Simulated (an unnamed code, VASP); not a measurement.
Cu: VASP beside the unnamed code

The input INCAR:

```
SYSTEM = Cu
PREC     = Accurate       ! precision mode
ENCUT    = 520            ! plane-wave cutoff, eV
EDIFF    = 1E-6           ! SCF threshold, eV
ISMEAR   = 1              ! smearing method
SIGMA    = 0.1            ! smearing width, eV
LREAL    = .False.        ! projectors in reciprocal space
LASPH    = .True.         ! aspherical terms in the spheres
NELM     = 120            ! most SCF steps
ALGO     = Normal         ! electronic algorithm
ISIF     = 2              ! what is computed and relaxed
LWAVE    = .False.        ! write WAVECAR
LCHARG   = .True.         ! write CHGCAR
LDIPOL   = .True.       
IDIPOL   = 3            
DIPOL    = 0.5 0.5 0.696
GGA      = PE             ! functional
LELF     = .True.         ! ELF
LVHAR    = .True.       
LVACPOTAV= .True.       
NBANDS   = 54             ! bands
GGA_COMPAT= .False.      
NELMDL   = -8
```

The input KPOINTS:

```
Automatic mesh
0
Gamma
  10 10 1
  0 0 0
```

The input POSCAR:

```
Cu
1.0
    3.6734772213      0.0000000000      0.0000000000
    0.0000000000      3.6734772213      0.0000000000
    0.0000000000      0.0000000000     27.7827450876
Cu
8
Direct
    0.5000000000      0.0000000000      0.6012205802
    0.0000000000      0.5000000000      0.6012205802
    0.0000000000      0.0000000000      0.6638433769
    0.5000000000      0.5000000000      0.6635081326
    0.5000000000      0.0000000000      0.7285963857
    0.0000000000      0.5000000000      0.7285963857
    1.0000000000      0.0000000000      0.7907433682
    0.5000000000      0.5000000000      0.7906505373
```

Input for the unnamed code:

```yaml
crystal:
  lattice:
    - [3.6734772213, 0.0, 0.0]
    - [0.0, 3.6734772213, 0.0]
    - [0.0, 0.0, 27.7827450876]
  atoms:
    - { symbol: Cu, position: [0.5, 0.0, 0.6012205802] }
    - { symbol: Cu, position: [0.0, 0.5, 0.6012205802] }
    - { symbol: Cu, position: [0.0, 0.0, 0.6638433769] }
    - { symbol: Cu, position: [0.5, 0.5, 0.6635081326] }
    - { symbol: Cu, position: [0.5, 0.0, 0.7285963857] }
    - { symbol: Cu, position: [0.0, 0.5, 0.7285963857] }
    - { symbol: Cu, position: [1.0, 0.0, 0.7907433682] }
    - { symbol: Cu, position: [0.5, 0.5, 0.7906505373] }
basis:
  ecutwfc: 420
kpoints:
  mp_grid: { grid: [10, 10, 1] }
hamiltonian:
  xc: pbe
  pseudopotentials: { kind: paw, paw: { folder: soft_1 } }
scf:
  occupations: { method: methfessel_paxton, width: 0.1 }
  n_extra_bands: 8
  max_iter: 160
output:
  forces: true
  eigenvalues: true
efield:
  axis: 3
  dipole_correction: true
```

Alike in both runs: task single point; functional PBE; k mesh 10 × 10 × 1; occupations methfessel-paxton of order 1, width 0.1 eV; no spin polarisation.

|  | VASP | unnamed code |
| --- | --- | --- |
| version | VASP 6.6.1 | unnamed code |
| potentials or method | VASP PAW PBE potentials, release 64 (Cu) | scalar-relativistic, plane waves, PAW |
| plane-wave cutoff (eV) | 520 | 420 |
| valence electrons in the cell | 88 | 152 |

```tsv
	VASP	unnamed code	unnamed code less VASP
gap on the k mesh at the Fermi level (eV)	none	none	-
rms of the force components (eV/Å)	0.016	0.015	-0.0011
```

Atom by atom the forces differ by 0.012 eV/Å (rms over components). A gap of «none» marks a metal or a gap that the smearing closes. With one functional, cell and mesh, what is left measures potentials, basis and numerics. VASP's potentials hold 88 valence electrons a cell and the unnamed code's 152, so a difference there can come from the potentials and not from the codes.

Run times:

- unnamed code: 9.3 s of wall time on 4 threads of an AMD EPYC 9R45 (Zen 5), started by `dft run input.yaml --threads 4 --pin off --max-ram 10240MiB --backend cpu --events-out ev --progress --plain --runs-dir out`.

Each run was timed once on a shared host, so it is rough. A time includes anything else that the run computed. The unnamed code was a development build.
